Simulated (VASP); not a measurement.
# CrO2 in VASP: single point with PBEsol

Aim: the single point of CrO2 with PBEsol.

Program: VASP 6.6.1. These are calculated values, not measurements. Logs are shortened: lines on timing, memory, paths and dates and some standing lists are left out, and cuts for length are marked.

### Step 1. The cell of the first run

The cell holds a slab with vacuum, 9 atoms: a = 2.587 Å, b = 2.587 Å, c = 23.001 Å, α = 90.00°, β = 90.00°, γ = 120.00°.

### Step 2. Single point, PBEsol

File INCAR:

```
ALGO = Normal
EDIFF = 1E-7
ENCUT = 520
GGA = PS
ISIF = 2
ISMEAR = 0
LASPH = T
LCHARG = F
LREAL = F
LWAVE = F
NBANDS = 46
NELM = 100
PREC = Accurate
SIGMA = 0.02
```

File KPOINTS:

```
k-points
0
Gamma
  18 18 2
```

File POSCAR:

```
CrO2
1.0
    2.5874982857      0.0000000000      0.0000000000
   -1.2937491429      2.2408392477      0.0000000000
    0.0000000000      0.0000000000     23.0009983057
Cr O
3 6
Direct
    0.6666666667      0.3333333333      0.6597259989
    0.3333333333      0.6666666667      0.9076676202
    0.3333333333      0.6666666667      0.4117843776
    0.6666666667      0.3333333333      0.9576144606
    0.6666666667      0.3333333333      0.4617308072
    0.3333333333      0.6666666667      0.7096725964
    0.6666666667      0.3333333333      0.8577211906
    0.6666666667      0.3333333333      0.3618375372
    0.3333333333      0.6666666667      0.6097794014
```

Potentials or basis: VASP PAW PBE potentials, release 64 (Cr_pv, O).

Command:

```sh
> cat potpaw_PBE.64/Cr_pv/POTCAR potpaw_PBE.64/O/POTCAR > POTCAR
> mpirun -np 1 vasp_std > vasp.out
```

OUTCAR:

```text
EDIFF = 1E-7
   ENCUT = 520
   GGA = PS
   ISIF = 2
   ISMEAR = 0
   LASPH = T
   LREAL = F
   NELM = 100
   PREC = Accurate

 ion  position               nearest neighbor table
   1  0.667  0.333  0.660-   6 1.88   9 1.88   6 1.88   9 1.88   6 1.88   9 1.88
   2  0.333  0.667  0.908-   7 1.88   7 1.88   7 1.88   4 1.88   4 1.88   4 1.88
   3  0.333  0.667  0.412-   5 1.88   5 1.88   5 1.88   8 1.88   8 1.88   8 1.88
   4  0.667  0.333  0.958-   2 1.88   2 1.88   2 1.88
   5  0.667  0.333  0.462-   3 1.88   3 1.88   3 1.88
   6  0.333  0.667  0.710-   1 1.88   1 1.88   1 1.88
   7  0.667  0.333  0.858-   2 1.88   2 1.88   2 1.88
   8  0.667  0.333  0.362-   3 1.88   3 1.88   3 1.88
   9  0.333  0.667  0.610-   1 1.88   1 1.88   1 1.88

  LATTYP: Found a hexagonal cell.
 ALAT       =     2.5874982857
 C/A-ratio  =     8.8892805969

  Lattice vectors:

 A1 = (   2.5874982857,   0.0000000000,   0.0000000000)
 A2 = (  -1.2937491429,   2.2408392477,   0.0000000000)
 A3 = (   0.0000000000,   0.0000000000,  23.0009983057)

Analysis of symmetry for initial positions (statically):
=====================================================================
 Subroutine PRICEL returns:
 Original cell was already a primitive cell.

 Routine SETGRP: Setting up the symmetry group for a
 hexagonal supercell.

 Subroutine GETGRP returns: Found 12 space group operations
 (whereof  6 operations were pure point group operations)
 out of a pool of 24 trial point group operations.

The static configuration has the point symmetry C_3v.
 The point group associated with its full space group is D_3h.

Analysis of symmetry for dynamics (positions and initial velocities):
=====================================================================
 Subroutine PRICEL returns:
 Original cell was already a primitive cell.

 Routine SETGRP: Setting up the symmetry group for a
 hexagonal supercell.

 Subroutine GETGRP returns: Found 12 space group operations
 (whereof  6 operations were pure point group operations)
 out of a pool of 24 trial point group operations.

The dynamic configuration has the point symmetry C_3v.
 The point group associated with its full space group is D_3h.

 Subroutine INISYM returns: Found 12 space group operations
 (whereof  6 operations are pure point group operations),
 and found     1 'primitive' translations

----------------------------------------------------------------------------------------

                                     Primitive cell

  volume of cell :     133.3636

  direct lattice vectors                    reciprocal lattice vectors
     2.587498286  0.000000000  0.000000000     0.386473686  0.223130687  0.000000000
    -1.293749143  2.240839248  0.000000000     0.000000000  0.446261373  0.000000000
     0.000000000  0.000000000 23.000998306     0.000000000  0.000000000  0.043476374

  length of vectors
     2.587498286  2.587498286 23.000998306     0.446261373  0.446261373  0.043476374

  position of ions in fractional coordinates (direct lattice)
     0.666666667  0.333333333  0.659725999
     0.333333333  0.666666667  0.907667620
     0.333333333  0.666666667  0.411784378
     0.666666667  0.333333333  0.957614461
     0.666666667  0.333333333  0.461730807
     0.333333333  0.666666667  0.709672596
     0.666666667  0.333333333  0.857721191
     0.666666667  0.333333333  0.361837537
     0.333333333  0.666666667  0.609779401

  ion indices of the primitive-cell ions
   primitive index   ion index
                 1           1
                 2           2
                 3           3
                 4           4
                 5           5
                 6           6
                 7           7
                 8           8
                 9           9

----------------------------------------------------------------------------------------

 KPOINTS: k-points

Automatic generation of k-mesh.
 Grid dimensions read from file:
 generate k-points for:   18   18    2

 Generating k-lattice:

  Cartesian coordinates                     Fractional coordinates (reciprocal lattice)
     0.021470760  0.012396149  0.000000000     0.055555556  0.000000000  0.000000000
     0.000000000  0.024792299  0.000000000     0.000000000  0.055555556  0.000000000
     0.000000000  0.000000000  0.021738187     0.000000000  0.000000000  0.500000000

  Length of vectors
     0.024792299  0.024792299  0.021738187

  Shift w.r.t. Gamma in fractional coordinates (k-lattice)
     0.000000000  0.000000000  0.000000000

 Subroutine IBZKPT returns following result:
 ===========================================

 Found     74 irreducible k-points:

 Following reciprocal coordinates:
            Coordinates               Weight
  0.000000  0.000000  0.000000      1.000000
  0.055556  0.000000  0.000000      6.000000
  0.111111  0.000000  0.000000      6.000000
  0.166667  0.000000  0.000000      6.000000
  0.222222  0.000000  0.000000      6.000000
  0.277778  0.000000  0.000000      6.000000
[... 16 lines left out ...]
  0.333333  0.111111  0.000000     12.000000
  0.388889  0.111111  0.000000     12.000000
 [... further k-points ...]
   k-points           NKPTS =     74   k-points in BZ     NKDIM =     74   number of bands    NBANDS=     46
   number of dos      NEDOS =    301   number of ions     NIONS =      9
   total plane-waves  NPLWV =  72000
   dimension x,y,z NGX =    20 NGY =   20 NGZ =  180
   dimension x,y,z NGXF=    40 NGYF=   40 NGZF=  360
   ions per type =               3   6
   NGX,Y,Z   is equivalent  to a cutoff of  12.85, 12.85, 13.01 a.u.
   NGXF,Y,Z  is equivalent  to a cutoff of  25.70, 25.70, 26.02 a.u.
 SYSTEM =  unknown system
   PREC   = accura    normal or accurate (medium, high low for compatibility)
   ISTART =      0    job   : 0-new  1-cont  2-samecut
   ICHARG =      2    charge: 1-file 2-atom 10-const
   ISPIN  =      1    spin polarized calculation?
   LNONCOLLINEAR =      F non collinear calculations
   LSORBIT =      F    spin-orbit coupling
   LASPH  =      T    aspherical Exc in radial PAW
   ENCUT  =  520.0 eV  38.22 Ry    6.18 a.u.   4.81  4.81 42.77*2*pi/ulx,y,z
   NELM   =    100;   NELMIN=  2; NELMDL= -5     # of ELM steps
   EDIFF  = 0.1E-06   stopping-criterion for ELM
   LREAL  =      F    real-space projection
   EDIFFG = 0.1E-05   stopping-criterion for IOM
   NSW    =      0    number of steps for IOM
   IBRION =     -1    ionic relax: 0-MD 1-quasi-New 2-CG
   NFREE  =      0    steps in history (QN), initial steepest desc. (CG)
   ISIF   =      2    stress and relaxation
   ISYM   =      2    0-nonsym 1-usesym 2-fastsym
   POTIM  = 0.5000    time-step for ionic-motion
   TEBEG  =    0.0;   TEEND  =   0.0 temperature during run
   PSTRESS=    0.0 pullay stress
   NELECT =      72.0000    total number of electrons
   NUPDOWN=      -1.0000    fix difference up-down
   EMIN   =  10.00;   EMAX   =-10.00  energy-range for DOS
   EFERMI =   0.00;   METHOD = LEGACY
   ISMEAR =     0;   SIGMA  =   0.02  broadening in eV -4-tet -1-fermi 0-gaus
   EFERMI_NEDOS =   21; number of points for ismear=-14 and -15
   IALGO  =     38    algorithm
   IMIX   =      4    mixing-type and parameters
     AMIX     =   0.40;   BMIX     =  1.00
     AMIX_MAG =   1.60;   BMIX_MAG =  1.00
  volume/ion in A,a.u.               =      14.82       100.00
  Fermi-wavevector in a.u.,A,eV,Ry     =   1.333030  2.519061 24.177122  1.776968
  Thomas-Fermi vector in A             =   2.461919
   LORBIT       =      0    0 simple, 1 ext, 2 COOP (PROOUT), +10 PAW based schemes
   GGA     = PS    functional components
   LHFCALC =     F    Hartree Fock is set to
   AEXX    =    0.0000 exact exchange contribution
   IVDW    =     0    specifies the selected vdW correction
   LEPSILON=     F    determine dielectric tensor
   LRPA    =     F    only Hartree local field effects (RPA)
 non-spin polarized calculation
 Gauss-broadening in eV      SIGMA  =   0.02
  energy-cutoff  :      520.00
  volume of cell :      133.36
 maximum number of plane-waves:      3626
 NGX is ok and might be reduce to    20
   NGX =  9   NGY =  9   NGZ = 85

 number of electron      72.0000019 magnetization

 Free energy of the ion-electron system (eV)
  ---------------------------------------------------
  ext. energy  EPLUGINS =         0.00000000
  ---------------------------------------------------
  free energy    TOTEN  =       -78.39271185 eV

  energy without entropy =      -78.39271185  energy(sigma->0) =      -78.39271185

 E-fermi :   1.1697     XC(G=0):  -8.1593

 val. band max:        0.9588565658   @ k =   0.0000   0.0000   0.5000
 cond. band min:       1.3370505631   @ k =   0.3333   0.3333   0.0000
 fundamental gap:      0.3781939973
 Fermi energy:         1.1696896286

 k-point     1 :       0.0000    0.0000    0.0000
  band No.  band energies     occupation
      1     -43.3814      2.00000
      2     -43.3812      2.00000
      3     -43.3812      2.00000
      4     -43.1061      2.00000
      5     -43.1061      2.00000
      6     -43.1059      2.00000
[... 38 lines left out ...]
     45       2.6290      0.00000
     46       2.6290      0.00000

 k-point     2 :       0.0556    0.0000    0.0000
  band No.  band energies     occupation
      1     -43.3769      2.00000
      2     -43.3766      2.00000
      3     -43.3766      2.00000
      4     -43.1280      2.00000
      5     -43.1278      2.00000
      6     -43.1278      2.00000
[... 38 lines left out ...]
     45       2.6013      0.00000
     46       2.6948      0.00000

 k-point     3 :       0.1111    0.0000    0.0000
  band No.  band energies     occupation
      1     -43.3637      2.00000
      2     -43.3634      2.00000
      3     -43.3634      2.00000
      4     -43.1905      2.00000
      5     -43.1903      2.00000
      6     -43.1903      2.00000
[... 1018 lines left out ...]
     45       3.3838      0.00000
     46       4.1170      0.00000

 k-point    24 :       0.3889    0.1111    0.0000
  band No.  band energies     occupation
      1     -43.7580      2.00000
      2     -43.7578      2.00000
      3     -43.7578      2.00000
      4     -43.3030      2.00000
      5     -43.3028      2.00000
      6     -43.3028      2.00000
[... 38 lines left out ...]
     45       3.5703      0.00000
     46       4.1658      0.00000

 [... further k-points ...]

------------------------ aborting loop because EDIFF is reached ----------------------------------------

  FORCE on cell =-STRESS in cart. coord.  units (eV):
  Direction    XX          YY          ZZ          XY          YZ          ZX
  --------------------------------------------------------------------------------------
  -------------------------------------------------------------------------------------
  Total        0.6490938      0.6490938      0.6650770     -0.0000000      0.0000000      0.0000000
  in kB        7.7979522      7.7979522      7.9899677     -0.0000000      0.0000000      0.0000000
  external PRESSURE =       7.8619573 kB  Pullay stress =       0.0000000 kB

 VOLUME and BASIS-vectors are now :
 -----------------------------------------------------------------------------
  energy-cutoff  :      520.00
  volume of cell :      133.36
      direct lattice vectors                 reciprocal lattice vectors
     2.587498286  0.000000000  0.000000000     0.386473686  0.223130687  0.000000000
    -1.293749143  2.240839248  0.000000000     0.000000000  0.446261373  0.000000000
     0.000000000  0.000000000 23.000998306     0.000000000  0.000000000  0.043476374

 POSITION                                       TOTAL-FORCE (eV/Angst)
 -----------------------------------------------------------------------------------
      1.29375      0.74695     15.17436        -0.000000     -0.000000     -0.000000
     -0.00000      1.49389     20.87726         0.000000      0.000000     -0.000569
     -0.00000      1.49389      9.47145         0.000000      0.000000      0.000569
      1.29375      0.74695     22.02609         0.000000     -0.000000      0.121100
      1.29375      0.74695     10.62027        -0.000000      0.000000      0.120808
     -0.00000      1.49389     16.32318         0.000000     -0.000000      0.120977
      1.29375      0.74695     19.72844        -0.000000      0.000000     -0.120808
      1.29375      0.74695      8.32262         0.000000     -0.000000     -0.121100
     -0.00000      1.49389     14.02553         0.000000     -0.000000     -0.120977
 -----------------------------------------------------------------------------------
    total drift:                               -0.000001      0.000000      0.000001

  FREE ENERGIE OF THE ION-ELECTRON SYSTEM (eV)
  ---------------------------------------------------
  free  energy   TOTEN  =       -78.3927118510 eV

  energy  without entropy=      -78.3927118510  energy(sigma->0) =      -78.39271185
```

It took 30 min on 1 thread of Intel Xeon Platinum 8375C at 2.90GHz (Ice Lake), shared host; peak memory 0.45 GiB.

What came out:

```
Free energy            : -78.3927 eV
Largest force          : 0.121 eV/Å
Band gap on the k mesh : 0.38 eV (least direct gap 1.64 eV)
```

Forces in eV/Å, atoms in the order of the input:
```
Cr   0.000  0.000  0.000
Cr   0.000  0.000 -0.001
Cr   0.000  0.000  0.001
O    0.000  0.000  0.121
O    0.000  0.000  0.121
O    0.000  0.000  0.121
O    0.000  0.000 -0.121
O    0.000  0.000 -0.121
O    0.000  0.000 -0.121
```

Caveat: there is no dipole correction, which matters where the two faces differ; the PAW data sets were made with another functional, which shifts forces and pressure a little; the run has no spin polarisation.
